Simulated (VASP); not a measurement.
# C32N (a cell with a defect) in VASP: single point with PBE+D3(BJ)

Aim: the single point of C32N (a cell with a defect) with PBE+D3(BJ).

Program: VASP 6.6.1. These are calculated values, not measurements. Logs are shortened: lines on timing, memory, paths and dates and some standing lists are left out, and cuts for length are marked.

## Step 1: The cell of the first run

The cell holds a defect, 33 atoms: a = 6.522 Å, b = 6.522 Å, c = 6.799 Å, α = 90.00°, β = 90.00°, γ = 98.24°.

## Step 2: Single point, PBE+D3(BJ) (with an interstitial atom, then relaxed in part)

INCAR reads:

```
PREC = Accurate
ENCUT = 520
EDIFF = 1E-6
ISMEAR = 0
SIGMA = 0.1
LREAL = Auto
LASPH = T
NELM = 80
ALGO = Normal
ISIF = 2
LWAVE = F
LCHARG = F
GGA = PE
IVDW = 12
NBANDS = 88
```

KPOINTS reads:

```
Automatic mesh
0
Gamma
  4 4 4
  0.5 0.5 0.5
```

POSCAR reads:

```
C32N
1.0
   -4.9310759936     -4.2682922371      0.0000000000
    4.9310759936     -4.2682922371      0.0000000000
    0.0000000000      0.0000000000      6.7989836733
C N
32 1
Direct
    0.4274465824      0.1760385674      0.7319357509
    0.0581053924      0.0532861490      0.7327566332
    0.6700430886      0.9205428033      0.7643801263
    0.5521839534      0.5502973524      0.7283093921
    0.1783955262      0.4289574991      0.7321521241
    0.8027051149      0.3086847226      0.7328223651
    0.2997450899      0.8027630790      0.7283665433
    0.9254823073      0.6779941657      0.7318829968
    0.6558731549      0.4059077277      0.2676023184
    0.2808090258      0.2810460683      0.2640034721
    0.9061778584      0.1564274623      0.2778918560
    0.7806256456      0.7807840852      0.2741248777
    0.4057797629      0.6560280576      0.2639652464
    0.0308081515      0.5310580776      0.2640293082
    0.5305292257      0.0308710151      0.2741230451
    0.1556427925      0.9061234440      0.2675469643
    0.8223238097      0.5728521489      0.2672719323
    0.4473903554      0.4475933566      0.2628120048
    0.0724316165      0.3226779487      0.2673046141
    0.9477707390      0.9479443105      0.2757148373
    0.5722442520      0.8224989868      0.2730000760
    0.1973432625      0.6976295276      0.2628352808
    0.6976918967      0.1980273409      0.2757572953
    0.3225924530      0.0725713517      0.2673173791
    0.5954885238      0.3440199654      0.7321647534
    0.2210804911      0.2192756830      0.7294455347
    0.8504962863      0.1010518121      0.7671020945
    0.7182412763      0.7132537557      0.7306469397
    0.3425438441      0.5931048784      0.7310480822
    0.9687108301      0.4716454281      0.7294594392
    0.4627066313      0.9688216460      0.7307279176
    0.0934668748      0.8460543714      0.7321319688
    0.7588081813      0.0091962694     -0.0561497600
```

Potentials or basis: VASP PAW PBE potentials, release 64 (C, N).

Run with:

```sh
$ cat potpaw_PBE.64/C/POTCAR potpaw_PBE.64/N/POTCAR > POTCAR
$ mpirun -np 1 vasp_std > vasp.out
```

OUTCAR:

```text
PREC = Accurate
   ENCUT = 520
   EDIFF = 1E-6
   ISMEAR = 0
   LREAL = Auto
   LASPH = T
   NELM = 80
   ISIF = 2
   GGA = PE
   IVDW = 12
 IVDW          = 12

 ion  position               nearest neighbor table
   1  0.427  0.176  0.732-  31 1.40  26 1.41  25 1.43
   2  0.058  0.053  0.733-  32 1.40  26 1.40  27 1.45
   3  0.670  0.921  0.764-  33 1.44  28 1.45  31 1.45  27 1.54
   4  0.552  0.550  0.728-  28 1.40  25 1.41  29 1.43
   5  0.178  0.429  0.732-  29 1.40  26 1.43  30 1.43
   6  0.803  0.309  0.733-  25 1.40  30 1.40  27 1.45
   7  0.300  0.803  0.728-  31 1.40  32 1.41  29 1.43
   8  0.925  0.678  0.732-  28 1.40  30 1.41  32 1.43
   9  0.656  0.406  0.268-  23 1.42  17 1.42  18 1.42
[... 15 lines left out ...]
  25  0.595  0.344  0.732-   6 1.40   4 1.41   1 1.43
  26  0.221  0.219  0.729-   2 1.40   1 1.41   5 1.43
  27  0.850  0.101  0.767-  33 1.43   2 1.45   6 1.45   3 1.54
  28  0.718  0.713  0.731-   8 1.40   4 1.40   3 1.45
  29  0.343  0.593  0.731-   5 1.40   4 1.43   7 1.43
  30  0.969  0.472  0.729-   6 1.40   8 1.41   5 1.43
  31  0.463  0.969  0.731-   1 1.40   7 1.40   3 1.45
  32  0.093  0.846  0.732-   2 1.40   7 1.41   8 1.43
  33  0.759  0.009  0.944-  27 1.43   3 1.44

  LATTYP: Found a base centered orthorhombic cell.
 ALAT       =     8.5365844742
 B/A-ratio  =     1.1552807820
 C/A-ratio  =     0.7964524563

  Lattice vectors:

 A1 = (  -4.9310759936,  -4.2682922371,   0.0000000000)
 A2 = (   4.9310759936,  -4.2682922371,   0.0000000000)
 A3 = (   0.0000000000,   0.0000000000,   6.7989836733)

Analysis of symmetry for initial positions (statically):
=====================================================================
 Subroutine PRICEL returns:
 Original cell was already a primitive cell.

 Routine SETGRP: Setting up the symmetry group for a
 base centered orthorhombic supercell.

 Subroutine GETGRP returns: Found  1 space group operations
 (whereof  1 operations were pure point group operations)
 out of a pool of  8 trial point group operations.

The static configuration has the point symmetry C_1 .

Analysis of symmetry for dynamics (positions and initial velocities):
=====================================================================
 Subroutine PRICEL returns:
 Original cell was already a primitive cell.

 Routine SETGRP: Setting up the symmetry group for a
 base centered orthorhombic supercell.

 Subroutine GETGRP returns: Found  1 space group operations
 (whereof  1 operations were pure point group operations)
 out of a pool of  8 trial point group operations.

The dynamic configuration has the point symmetry C_1 .

 Subroutine INISYM returns: Found  1 space group operations
 (whereof  1 operations are pure point group operations),
 and found     1 'primitive' translations

----------------------------------------------------------------------------------------

                                     Primitive cell

  volume of cell :     286.2001

  direct lattice vectors                    reciprocal lattice vectors
    -4.931075994 -4.268292237  0.000000000    -0.101397748 -0.117142869  0.000000000
     4.931075994 -4.268292237  0.000000000     0.101397748 -0.117142869  0.000000000
     0.000000000  0.000000000  6.798983673     0.000000000  0.000000000  0.147080806

  length of vectors
     6.521796461  6.521796461  6.798983673     0.154932098  0.154932098  0.147080806

  position of ions in fractional coordinates (direct lattice)
     0.427446582  0.176038567  0.731935751
     0.058105392  0.053286149  0.732756633
     0.670043089  0.920542803  0.764380126
     0.552183953  0.550297352  0.728309392
     0.178395526  0.428957499  0.732152124
     0.802705115  0.308684723  0.732822365
[... 25 lines left out ...]
     0.093466875  0.846054371  0.732131969
     0.758808181  0.009196269  0.943850240

  ion indices of the primitive-cell ions
   primitive index   ion index
                 1           1
                 2           2
                 3           3
                 4           4
                 5           5
                 6           6
[... 25 lines left out ...]
                32          32
                33          33

----------------------------------------------------------------------------------------

 KPOINTS: Automatic mesh

Automatic generation of k-mesh.
 Grid dimensions read from file:
 generate k-points for:    4    4    4

 Generating k-lattice:

  Cartesian coordinates                     Fractional coordinates (reciprocal lattice)
    -0.025349437 -0.029285717  0.000000000     0.250000000 -0.000000000  0.000000000
     0.025349437 -0.029285717  0.000000000    -0.000000000  0.250000000  0.000000000
     0.000000000  0.000000000  0.036770202     0.000000000  0.000000000  0.250000000

  Length of vectors
     0.038733025  0.038733025  0.036770202

  Shift w.r.t. Gamma in fractional coordinates (k-lattice)
     0.500000000  0.500000000  0.500000000

 Subroutine IBZKPT returns following result:
 ===========================================

 Found     32 irreducible k-points:

 Following reciprocal coordinates:
            Coordinates               Weight
  0.125000  0.125000  0.125000      2.000000
 -0.125000 -0.125000  0.125000      2.000000
  0.375000  0.125000  0.125000      2.000000
 -0.375000 -0.125000  0.125000      2.000000
  0.125000  0.375000 -0.125000      2.000000
 -0.125000 -0.375000 -0.125000      2.000000
[... 16 lines left out ...]
 -0.375000  0.125000  0.375000      2.000000
  0.375000 -0.125000  0.375000      2.000000
 [... further k-points ...]
   k-points           NKPTS =     32   k-points in BZ     NKDIM =     32   number of bands    NBANDS=     88
   number of dos      NEDOS =    301   number of ions     NIONS =     33
   total plane-waves  NPLWV = 135000
   dimension x,y,z NGX =    50 NGY =   50 NGZ =   54
   dimension x,y,z NGXF=   100 NGYF=  100 NGZF=  108
   ions per type =              32   1
   NGX,Y,Z   is equivalent  to a cutoff of  12.75, 12.75, 13.20 a.u.
   NGXF,Y,Z  is equivalent  to a cutoff of  25.49, 25.49, 26.41 a.u.
 SYSTEM =  unknown system
   PREC   = accura    normal or accurate (medium, high low for compatibility)
   ISTART =      0    job   : 0-new  1-cont  2-samecut
   ICHARG =      2    charge: 1-file 2-atom 10-const
   ISPIN  =      1    spin polarized calculation?
   LNONCOLLINEAR =      F non collinear calculations
   LSORBIT =      F    spin-orbit coupling
   LASPH  =      T    aspherical Exc in radial PAW
   ENCUT  =  520.0 eV  38.22 Ry    6.18 a.u.  12.13 12.13 12.64*2*pi/ulx,y,z
   NELM   =     80;   NELMIN=  2; NELMDL= -5     # of ELM steps
   EDIFF  = 0.1E-05   stopping-criterion for ELM
   LREAL  =      T    real-space projection
   EDIFFG = 0.1E-04   stopping-criterion for IOM
   NSW    =      0    number of steps for IOM
   IBRION =     -1    ionic relax: 0-MD 1-quasi-New 2-CG
   NFREE  =      0    steps in history (QN), initial steepest desc. (CG)
   ISIF   =      2    stress and relaxation
   ISYM   =      2    0-nonsym 1-usesym 2-fastsym
   POTIM  = 0.5000    time-step for ionic-motion
   TEBEG  =    0.0;   TEEND  =   0.0 temperature during run
   PSTRESS=    0.0 pullay stress
   NELECT =     133.0000    total number of electrons
   NUPDOWN=      -1.0000    fix difference up-down
   EMIN   =  10.00;   EMAX   =-10.00  energy-range for DOS
   EFERMI =   0.00;   METHOD = LEGACY
   ISMEAR =     0;   SIGMA  =   0.10  broadening in eV -4-tet -1-fermi 0-gaus
   EFERMI_NEDOS =   21; number of points for ismear=-14 and -15
   IALGO  =     38    algorithm
   IMIX   =      4    mixing-type and parameters
     AMIX     =   0.40;   BMIX     =  1.00
     AMIX_MAG =   1.60;   BMIX_MAG =  1.00
  volume/ion in A,a.u.               =       8.67        58.53
  Fermi-wavevector in a.u.,A,eV,Ry     =   1.268047  2.396262 21.877404  1.607944
  Thomas-Fermi vector in A             =   2.401163
   LORBIT       =      0    0 simple, 1 ext, 2 COOP (PROOUT), +10 PAW based schemes
   GGA     = PE    functional components
   LHFCALC =     F    Hartree Fock is set to
   AEXX    =    0.0000 exact exchange contribution
   IVDW    =    12    specifies the selected vdW correction
   LEPSILON=     F    determine dielectric tensor
   LRPA    =     F    only Hartree local field effects (RPA)
 non-spin polarized calculation
 Gauss-broadening in eV      SIGMA  =   0.10
  energy-cutoff  :      520.00
  volume of cell :      286.20
 maximum number of plane-waves:      7728
 NGX is ok and might be reduce to    50

 number of electron     133.0000000 magnetization

 Free energy of the ion-electron system (eV)
  ---------------------------------------------------
  ext. energy  EPLUGINS =         0.00000000
  ---------------------------------------------------
  free energy    TOTEN  =      -297.96709678 eV

  energy without entropy =     -297.93314978  energy(sigma->0) =     -297.95012328

 E-fermi :   4.4061     XC(G=0): -10.4040

 val. band max:        4.3963838865   @ k =  -0.1250   0.3750  -0.1250
 cond. band min:       4.4214098915   @ k =   0.1250  -0.1250   0.1250
 fundamental gap:      0.0250260049
 Fermi energy:         4.4061473603

 k-point     1 :       0.1250    0.1250    0.1250
  band No.  band energies     occupation
      1     -16.1576      2.00000
      2     -14.6878      2.00000
      3     -14.0733      2.00000
      4     -13.0174      2.00000
      5     -12.8569      2.00000
      6     -12.7468      2.00000
[... 70 lines left out ...]
     77       9.1748      0.00000
     78       9.6429      0.00000

 k-point     2 :      -0.1250   -0.1250    0.1250
  band No.  band energies     occupation
      1     -16.1576      2.00000
      2     -14.6877      2.00000
      3     -14.0734      2.00000
      4     -13.0174      2.00000
      5     -12.8571      2.00000
      6     -12.7468      2.00000
[... 70 lines left out ...]
     77       9.1647      0.00000
     78       9.6426      0.00000
[... 1699 lines left out ...]
     77       9.9008      0.00000
     78      10.0723      0.00000

 k-point    24 :       0.3750   -0.1250    0.3750
  band No.  band energies     occupation
      1     -16.1043      2.00000
      2     -14.4335      2.00000
      3     -14.0837      2.00000
      4     -13.6845      2.00000
      5     -13.1702      2.00000
      6     -12.3319      2.00000
[... 70 lines left out ...]
     77       9.8971      0.00000
     78      10.0720      0.00000

 [... further k-points ...]

 [bands above 78 left out]

------------------------ aborting loop because EDIFF is reached ----------------------------------------

 Edisp (eV)   -5.13411

 E8    (eV) :    -1.4519

  FORCE on cell =-STRESS in cart. coord.  units (eV):
  Direction    XX          YY          ZZ          XY          YZ          ZX
  --------------------------------------------------------------------------------------
  -------------------------------------------------------------------------------------
  Total       7.12982     7.97981     6.47592    -0.02144    -0.37845     0.00272
  in kB      39.91348    44.67180    36.25288    -0.12004    -2.11861     0.01524
  external pressure =       40.28 kB  Pullay stress =        0.00 kB

 VOLUME and BASIS-vectors are now :
 -----------------------------------------------------------------------------
  energy-cutoff  :      520.00
  volume of cell :      286.20
      direct lattice vectors                 reciprocal lattice vectors
    -4.931075994 -4.268292237  0.000000000    -0.101397748 -0.117142869  0.000000000
     4.931075994 -4.268292237  0.000000000     0.101397748 -0.117142869  0.000000000
     0.000000000  0.000000000  6.798983673     0.000000000  0.000000000  0.147080806

 POSITION                                       TOTAL-FORCE (eV/Angst)
 -----------------------------------------------------------------------------------
     -1.23971     -2.57585      4.97642         0.003109     -0.005728      0.003951
     -0.02376     -0.47545      4.98200         0.008525      0.007584     -0.005769
      1.23523     -6.78909      5.19701         0.009949      0.069533     -0.077678
     -0.00930     -4.70571      4.95176         0.011083      0.007172     -0.004814
      1.23554     -2.59236      4.97789         0.002901      0.013468     -0.000467
     -2.43605     -4.74374      4.98245        -0.019066      0.003657     -0.005808
[... 25 lines left out ...]
      3.71107     -4.01015      4.97775        -0.003742      0.013529     -0.003377
     -3.69639     -3.27807      6.41722         0.002442      0.005176      0.180965
 -----------------------------------------------------------------------------------
    total drift:                               -0.011543      0.002248     -0.015754

  FREE ENERGIE OF THE ION-ELECTRON SYSTEM (eV)
  ---------------------------------------------------
  free  energy   TOTEN  =      -303.1012032452 eV

  energy  without entropy=     -303.0672562426  energy(sigma->0) =     -303.08422974
```

It took 28 min on 1 thread of Intel Xeon 8259CL, shared host; peak memory 0.66 GiB.

What came out:

| Item | Value |
| --- | --- |
| Free energy | -303.1012 eV |
| Pressure | 4.0 GPa |
| Largest force | 0.181 eV/Å |
| Band gap on the k mesh | zero (an odd number of electrons rules out a gap without spin polarisation) |
| Dispersion energy per atom | -0.156 eV |

Forces in eV/Å, atoms in the order of the input:
```
C    0.003 -0.006  0.004
C    0.009  0.008 -0.006
C    0.010  0.070 -0.078
C    0.011  0.007 -0.005
C    0.003  0.013  0.000
C   -0.019  0.004 -0.006
C   -0.009  0.009 -0.005
C    0.000 -0.005  0.004
C    0.001  0.002  0.002
C    0.002 -0.011 -0.003
C    0.009  0.004  0.013
C    0.003 -0.005 -0.003
C   -0.001  0.001  0.005
C    0.000 -0.001 -0.005
C    0.000 -0.006 -0.004
C   -0.003  0.000  0.008
C    0.000 -0.004  0.004
C    0.000 -0.001 -0.002
C    0.003 -0.007 -0.007
C   -0.002  0.001  0.004
C   -0.003  0.004  0.007
C    0.004 -0.002 -0.010
C    0.003  0.002  0.002
C   -0.004 -0.006 -0.005
C    0.007  0.015 -0.001
C    0.008 -0.011 -0.002
C    0.001 -0.070 -0.076
C    0.003  0.000 -0.007
C    0.002 -0.012  0.005
C   -0.014 -0.006 -0.007
C   -0.027 -0.005 -0.005
C   -0.004  0.014 -0.003
N    0.002  0.005  0.181
```

Levels at points of the mesh, in eV from the Fermi level:
```csv
k point,band 63,band 64,band 65,band 66,band 67,band 68,band 69,band 70,band 71,band 72
"(0.12, 0.12, 0.12)",-2.07,-1.76,-1.73,-0.86,-0.03,1.97,2.56,2.74,2.94,3.61
```

Caveat: the cell differs from its parent crystal (with an interstitial atom, then relaxed in part); an odd number of electrons without spin polarisation forces a metal; a magnetic or distorted state may lie lower.

The gap in the log of VASP goes by the Fermi energy; the results here count the filled bands.